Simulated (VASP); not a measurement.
Set up this calculation in VASP 6.6.1, as the native input.

```yaml
Task: single point
Functional: PBE
Potentials_or_basis: VASP PAW PBE potentials, release 64 (Ge_d, N)
Cutoff: 520 eV
k_mesh: 6 × 6 × 4
Occupations: gaussian, width 0.1 eV
Spin: no spin polarisation
Dipole_correction: no
Further_INCAR_settings: ALGO = Normal; EDIFF = 1e-07; NBANDS = 34
```

The structure of Ge3N2 lies in POSCAR:

```
Ge3N2
1.0
    3.4306975695      0.0000000000      0.0000000000
    0.0000000000      3.4306975695      0.0000000000
    0.0000000000      0.0000000000      6.1943821478
Ge N
3 2
Direct
    0.0000000000      0.0000000000      0.0000000000
    0.5000000000      0.5000000000      0.5000000000
    0.0000000000      0.0000000000      0.5000000000
    0.5000000000      0.0000000000      0.8396651807
    0.0000000000      0.5000000000      0.1603348193
```

This cell differs from its parent crystal: atoms taken out.

The input as run:

INCAR

```
SYSTEM = Ge3N2
PREC = Accurate
ENCUT = 520
EDIFF = 1E-7
ISMEAR = 0
SIGMA = 0.1
LREAL = .FALSE.
LASPH = .TRUE.
NELM = 100
ALGO = Normal
ISIF = 2
LWAVE = .FALSE.
LCHARG = .FALSE.
GGA = PE
NBANDS = 34
```

KPOINTS

```
regular mesh
0
G
  6 6 4
  0 0 0
```

Potentials or basis: VASP PAW PBE potentials, release 64 (Ge_d, N).

Run with:

```console
$ cat potpaw_PBE.64/Ge_d/POTCAR potpaw_PBE.64/N/POTCAR > POTCAR
$ mpirun -np 1 vasp_std > vasp.out
```

It gave:

```yaml
Pressure: 0.0 GPa
Largest_force: 0.016 eV/Å
Band_gap_on_the_k_mesh: zero (bands 26 and 27 overlap by 3.14 eV)
```

Caveat: the cell differs from its parent crystal (atoms taken out).

Wall time 36 s on 1 thread of Intel(R) Xeon(R) 6975P-C (Granite Rapids), with other jobs on the host, peak memory 0.21 GiB.
